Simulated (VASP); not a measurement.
Set up this calculation in VASP 6.6.1, as the native input.

```
Task                   : single point
Functional             : PBE
Potentials or basis    : VASP PAW PBE potentials, release 64 (Si, Ge_d)
Cutoff                 : 410 eV
k mesh                 : 2 × 2 × 2
Occupations            : fermi-dirac, width 0.05 eV
Spin                   : no spin polarisation
Dipole correction      : no
Further INCAR settings : ALGO = Normal; EDIFF = 1e-06; NBANDS = 53
```

The structure of Si16Ge (a cell with a defect) lies in POSCAR:

```
Si16Ge
1.0
    0.0000000000      5.4300000000      5.4300000000
    5.4300000000      0.0000000000      5.4300000000
    5.4300000000      5.4300000000      0.0000000000
Si Ge
16 1
Direct
   -0.1179926335      0.1985451197     -0.0098895028
    0.0848987109      0.0381952118      0.2843462247
   -0.0892909761     -0.0329373849      0.6276519337
    0.0824401473      0.1192725599      0.6759208103
   -0.0833517495      0.4781952118      0.0272744015
    0.0562615101      0.7817863720      0.1533701657
   -0.0677992634      0.4891620626      0.4388674033
    0.0247329650      0.5751197053      0.6557274401
    0.4297513812      0.0634530387     -0.0172467772
    0.5443738490      0.1694567219      0.1169152855
    0.4895211786      0.0227992634      0.4912523020
    0.6081123389      0.2054051565      0.5482412523
    0.4430386740      0.5504972376      0.0279742173
    0.6090515654      0.7322375691      0.0658287293
    0.4779465930      0.5711694291      0.4569889503
    0.5979281768      0.6612430939      0.6435451197
    1.2285174954      0.6357918969      0.8053683241
```

These files were run (other wordings do the same):

INCAR

```
ALGO = Normal
EDIFF = 1E-6
ENCUT = 410
GGA = PE
GGA_COMPAT = False
ISIF = 2
ISMEAR = -1
LASPH = True
LCHARG = False
LREAL = False
LWAVE = False
NBANDS = 53
NELM = 120
PREC = Accurate
SIGMA = 0.05
```

KPOINTS

```
k-points
0
Gamma
  2 2 2
```

Potentials or basis: VASP PAW PBE potentials, release 64 (Si, Ge_d).

The run is started by

```console
$ cat potpaw_PBE.64/Si/POTCAR potpaw_PBE.64/Ge_d/POTCAR > POTCAR
$ mpirun -np 1 vasp_std > vasp.out
```

It gave:

```yaml
Pressure: 1.8 GPa
Largest_force: 3.205 eV/Å
Band_gap_on_the_k_mesh: zero (bands 39 and 40 overlap by 0.09 eV)
```

Caveat: the k points lie up to 0.50 Å⁻¹ apart; the atoms stand as in a frame of molecular dynamics.

Run time: 3.1 min on 1 thread of Intel Xeon 8481C, with other jobs on the host, peak memory 0.42 GiB.
